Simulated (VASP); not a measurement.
# LiH12ClO6 in VASP: single point with PBE

Aim: the single point of LiH12ClO6 with PBE.

Program: VASP 6.6.1. These are calculated values, not measurements. Logs are shortened: lines on timing, memory, paths and dates and some standing lists are left out, and cuts for length are marked.

### Step 1. The cell of the first run

The cell holds a disordered packing, 20 atoms: a = 6.269 Å, b = 6.269 Å, c = 6.269 Å, α = 90.00°, β = 90.00°, γ = 90.00°.

### Step 2. Single point, PBE

File INCAR:

```
PREC = Accurate ; ENCUT = 650
EDIFF = 1E-6 ; ISMEAR = -1
SIGMA = 0.05 ; LREAL = False
LASPH = True ; NELM = 120
ALGO = Normal ; ISIF = 2
LWAVE = False ; LCHARG = False
GGA = PE ; NBANDS = 45
GGA_COMPAT = False
```

File KPOINTS:

```
Automatic mesh
0
Gamma
  1 1 1
```

File POSCAR:

```
LiH12ClO6
1.0
    6.2692210000      0.0000000000      0.0000000000
    0.0000000000      6.2692210000      0.0000000000
    0.0000000000      0.0000000000      6.2692210000
O H Li Cl
6 12 1 1
Direct
    0.1936444735      0.0868050432      0.3162593885
    0.1896248354      0.9038762551      0.7041225696
    0.7722171543      0.7176489711      0.3796005915
    0.5597346146      0.9340394923      0.0576626665
    0.5999309962      0.3347784358      0.4746522734
    0.7959521606      0.2693476590      0.8543964234
    0.1965156437      0.2435868826      0.3089857576
    0.1501940991      0.0630381350      0.4630240344
    0.3476189466      0.8891216309      0.7008207240
    0.1327118632      0.7563459639      0.7226735188
    0.8970652016      0.7055741056      0.2938004578
    0.7231041943      0.5629886074      0.3905429399
    0.6486611335      1.0594298717      0.0053435666
    0.6279568068      0.8427522335      0.1557131261
    0.6327580412      0.1822235968      0.4453344363
    0.4899492297      0.3591355290      0.3533612868
    0.9123143051      0.3561048494      0.9223474495
    0.7016501731      0.3408557459      0.7519435030
    0.2623930469      0.9130320976      1.0591427547
    0.2151622985      0.5546781650      0.0963596594
```

Potentials or basis: VASP PAW PBE potentials, release 64 (O, H, Li_sv, Cl).

The run is started by

```sh
cat potpaw_PBE.64/O/POTCAR potpaw_PBE.64/H/POTCAR potpaw_PBE.64/Li_sv/POTCAR potpaw_PBE.64/Cl/POTCAR > POTCAR
mpirun -np 1 vasp_gam > vasp.out
```

OUTCAR:

```text
PREC = Accurate
   ENCUT = 650
   EDIFF = 1E-6
   ISMEAR = -1
   LREAL = False
   LASPH = True
   NELM = 120
   ISIF = 2
   GGA = PE

 ion  position               nearest neighbor table
   1  0.194  0.087  0.316-   8 0.97   7 0.98  19 1.99
   2  0.190  0.904  0.704-   9 1.00  10 1.00  19 2.27
   3  0.772  0.718  0.380-  11 0.95  12 1.02
   4  0.560  0.934  0.058-  14 0.94  13 1.02  19 1.87
   5  0.600  0.335  0.475-  15 1.00  16 1.04
   6  0.796  0.269  0.854-  18 0.98  17 1.00
   7  0.197  0.244  0.309-   1 0.98
   8  0.150  0.063  0.463-   1 0.97
   9  0.348  0.889  0.701-   2 1.00
  10  0.133  0.756  0.723-   2 1.00
  11  0.897  0.706  0.294-   3 0.95
  12  0.723  0.563  0.391-   3 1.02
  13  0.649  0.059  0.005-   4 1.02
  14  0.628  0.843  0.156-   4 0.94
  15  0.633  0.182  0.445-   5 1.00
  16  0.490  0.359  0.353-   5 1.04
  17  0.912  0.356  0.922-   6 1.00
  18  0.702  0.341  0.752-   6 0.98
  19  0.262  0.913  0.059-   4 1.87   1 1.99   2 2.27  20 2.28
  20  0.215  0.555  0.096-  19 2.28

  LATTYP: Found a simple cubic cell.
 ALAT       =     6.2692210000

  Lattice vectors:

 A1 = (   6.2692210000,   0.0000000000,   0.0000000000)
 A2 = (   0.0000000000,   6.2692210000,   0.0000000000)
 A3 = (   0.0000000000,   0.0000000000,   6.2692210000)

Analysis of symmetry for initial positions (statically):
=====================================================================
 Subroutine PRICEL returns:
 Original cell was already a primitive cell.

 Routine SETGRP: Setting up the symmetry group for a
 simple cubic supercell.

 Subroutine GETGRP returns: Found  1 space group operations
 (whereof  1 operations were pure point group operations)
 out of a pool of 48 trial point group operations.

The static configuration has the point symmetry C_1 .

Analysis of symmetry for dynamics (positions and initial velocities):
=====================================================================
 Subroutine PRICEL returns:
 Original cell was already a primitive cell.

 Routine SETGRP: Setting up the symmetry group for a
 simple cubic supercell.

 Subroutine GETGRP returns: Found  1 space group operations
 (whereof  1 operations were pure point group operations)
 out of a pool of 48 trial point group operations.

The dynamic configuration has the point symmetry C_1 .

 Subroutine INISYM returns: Found  1 space group operations
[... 111 lines left out ...]
   EDIFFG = 0.1E-04   stopping-criterion for IOM
   NSW    =      0    number of steps for IOM
   IBRION =     -1    ionic relax: 0-MD 1-quasi-New 2-CG
   NFREE  =      0    steps in history (QN), initial steepest desc. (CG)
   ISIF   =      2    stress and relaxation
   ISYM   =      2    0-nonsym 1-usesym 2-fastsym
   POTIM  = 0.5000    time-step for ionic-motion
   TEBEG  =    0.0;   TEEND  =   0.0 temperature during run
   PSTRESS=    0.0 pullay stress
   NELECT =      58.0000    total number of electrons
   NUPDOWN=      -1.0000    fix difference up-down
   EMIN   =  10.00;   EMAX   =-10.00  energy-range for DOS
   EFERMI =   0.00;   METHOD = LEGACY
   ISMEAR =    -1;   SIGMA  =   0.05  broadening in eV -4-tet -1-fermi 0-gaus
   EFERMI_NEDOS =   21; number of points for ismear=-14 and -15
   IALGO  =     38    algorithm
   IMIX   =      4    mixing-type and parameters
     AMIX     =   0.40;   BMIX     =  1.00
     AMIX_MAG =   1.60;   BMIX_MAG =  1.00
  volume/ion in A,a.u.               =      12.32        83.14
  Fermi-wavevector in a.u.,A,eV,Ry     =   1.010812  1.910159 13.901641  1.021742
  Thomas-Fermi vector in A             =   2.143824
   LORBIT       =      0    0 simple, 1 ext, 2 COOP (PROOUT), +10 PAW based schemes
   GGA     = PE    functional components
   LHFCALC =     F    Hartree Fock is set to
   AEXX    =    0.0000 exact exchange contribution
   IVDW    =     0    specifies the selected vdW correction
   LEPSILON=     F    determine dielectric tensor
   LRPA    =     F    only Hartree local field effects (RPA)
 non-spin polarized calculation
  energy-cutoff  :      650.00
  volume of cell :      246.40
 maximum number of plane-waves:      4586
 NGX is ok and might be reduce to    54

 number of electron      57.9999998 magnetization

 Free energy of the ion-electron system (eV)
  ---------------------------------------------------
  ext. energy  EPLUGINS =         0.00000000
  ---------------------------------------------------
  free energy    TOTEN  =       -94.51620708 eV

  energy without entropy =      -94.51620708  energy(sigma->0) =      -94.51620708

 E-fermi :  -1.9358     XC(G=0):  -6.5653

 val. band max:       -3.3135571309   @ k =   0.0000   0.0000   0.0000
 cond. band min:       0.9257500454   @ k =   0.0000   0.0000   0.0000
 fundamental gap:      4.2393071763
 Fermi energy:        -1.9357839095

 k-point     1 :       0.0000    0.0000    0.0000
  band No.  band energies     occupation
      1     -45.8659      2.00000
      2     -22.6953      2.00000
      3     -22.6186      2.00000
      4     -22.1032      2.00000
      5     -21.8440      2.00000
      6     -21.5695      2.00000
[... 33 lines left out ...]
     40       6.8435      0.00000
     41       7.0719      0.00000
 [bands above 41 left out]

------------------------ aborting loop because EDIFF is reached ----------------------------------------

  FORCE on cell =-STRESS in cart. coord.  units (eV):
  Direction    XX          YY          ZZ          XY          YZ          ZX
  --------------------------------------------------------------------------------------
  -------------------------------------------------------------------------------------
  Total       -1.1596839     -2.8249202     -0.7301399     -1.2925033     -1.3713494     -2.3504379
  in kB       -7.5406618    -18.3685990     -4.7476196     -8.4042993     -8.9169837    -15.2833526
  external PRESSURE =     -10.2189601 kB  Pullay stress =       0.0000000 kB

 VOLUME and BASIS-vectors are now :
 -----------------------------------------------------------------------------
  energy-cutoff  :      650.00
  volume of cell :      246.40
      direct lattice vectors                 reciprocal lattice vectors
     6.269221000  0.000000000  0.000000000     0.159509451  0.000000000  0.000000000
     0.000000000  6.269221000  0.000000000     0.000000000  0.159509451  0.000000000
     0.000000000  0.000000000  6.269221000     0.000000000  0.000000000  0.159509451

 POSITION                                       TOTAL-FORCE (eV/Angst)
 -----------------------------------------------------------------------------------
      1.21400      0.54420      1.98270        -0.110424      0.964743     -0.320862
      1.18880      5.66660      4.41430         0.616479     -0.700669      0.700917
      4.84120      4.49910      2.37980        -1.354168     -1.022899      0.425225
      3.50910      5.85570      0.36150        -0.769497      2.504952     -2.373101
      3.76110      2.09880      2.97570        -1.636911     -0.857283     -2.187539
      4.99000      1.68860      5.35640         0.583085     -0.419605      0.909214
[... 12 lines left out ...]
      1.64500      5.72400      0.37078        -0.127885      0.197839      0.229667
      1.34890      3.47740      0.60410        -0.261104     -0.419232      0.060175
 -----------------------------------------------------------------------------------
    total drift:                                0.002039      0.000624     -0.000805

  FREE ENERGIE OF THE ION-ELECTRON SYSTEM (eV)
  ---------------------------------------------------
  free  energy   TOTEN  =       -94.5162070836 eV

  energy  without entropy=      -94.5162070836  energy(sigma->0) =      -94.51620708
```

Run time: 29 s. Hardware: 1 thread of Intel Xeon 8481C, shared host; peak memory 0.39 GiB.

What came out:

| Item | Value |
| --- | --- |
| Free energy | -94.5162 eV |
| Pressure | -1.0 GPa |
| Largest force | 3.535 eV/Å |

Forces in eV/Å, atoms in the order of the input:
```
O   -0.110  0.965 -0.321
O    0.616 -0.701  0.701
O   -1.354 -1.023  0.425
O   -0.769  2.505 -2.373
O   -1.637 -0.857 -2.188
O    0.583 -0.420  0.909
H   -0.184 -0.144 -0.599
H   -0.114 -0.823  0.492
H   -0.819 -0.214 -0.083
H    0.423  0.812 -0.176
H    1.350 -0.112 -0.646
H    0.469  1.224  0.198
H   -0.200 -1.074  0.480
H    1.409 -1.030  1.530
H    0.134  0.738  0.266
H    1.127  0.038  1.611
H   -1.127 -0.144 -0.835
H    0.591  0.480  0.318
Li  -0.128  0.198  0.230
Cl  -0.261 -0.419  0.060
```

Stress tensor (GPa, compression positive):
```
-0.75 -0.84 -1.53
-0.84 -1.84 -0.89
-1.53 -0.89 -0.47
```

Levels at points of the mesh, in eV from the Fermi level:
```csv
k point,band 25,band 26,band 27,band 28,band 29,band 30,band 31,band 32,band 33,band 34
"(0.00, 0.00, 0.00)",-1.98,-1.88,-1.73,-1.55,-1.38,2.86,5.87,6.00,6.45,7.05
```

Caveat: the k points lie up to 1.00 Å⁻¹ apart, too coarse for converged energies, forces and pressures.
